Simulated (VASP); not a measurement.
# BeH2: single point with PBE

BeH2:

```xyz
6
Lattice="3.5371 0.0000 0.0000 -1.7686 3.0632 0.0000 0.0000 0.0000 2.9536" Properties=species:S:1:pos:R:3 pbc="T T T"
Be    0.0000    2.0422    2.7572
Be    1.7686    1.0211    1.2804
H     0.0000    0.0000    2.0784
H     0.0000    0.0000    0.6016
H     0.0000    2.0422    1.2802
H     1.7686    1.0211   -0.1966
```

```
Program             : VASP 6.6.1
Task                : single point
Functional          : PBE
Potentials or basis : VASP PAW PBE potentials, release 64 (Be, H)
Cutoff              : 600 eV
k mesh              : 4 × 4 × 3
Occupations         : gaussian, width 0.15 eV
Spin                : no spin polarisation
```

The pressure is -0.3 GPa. The largest force is 0.006 eV/Å and the band gap on the k mesh is zero (band 4 reaches 7.08 eV, above the bottom of band 5 at 4.90 eV).

Forces on the atoms (eV/Å):
```
Be   0.000  0.000  0.006
Be   0.000  0.000  0.006
H    0.000  0.000 -0.006
H    0.000  0.000 -0.006
H    0.000  0.000 -0.001
H    0.000  0.000 -0.001
```

Stress tensor (GPa, compression positive):
```
-0.72  0.00  0.00
 0.00 -0.72  0.00
 0.00  0.00  0.45
```

Levels at points of the mesh, in eV from the Fermi level:
| k point | band 1 | band 2 | band 3 | band 4 | band 5 | band 6 | band 7 | band 8 | band 9 |
| --- | --- | --- | --- | --- | --- | --- | --- | --- | --- |
| (0.00, 0.00, 0.00) | -13.63 | -3.30 | -2.66 | 0.16 | 0.58 | 0.58 | 3.43 | 3.43 | 7.43 |
| (0.50, 0.00, 0.00) | -10.44 | -10.04 | -4.73 | -1.99 | 3.56 | 3.75 | 6.73 | 7.26 | 7.91 |

Wall time 8.1 s on 1 thread of Intel Xeon 8259CL, on a shared host, peak memory 0.14 GiB.

Caveat: the k points lie up to 0.71 Å⁻¹ apart.
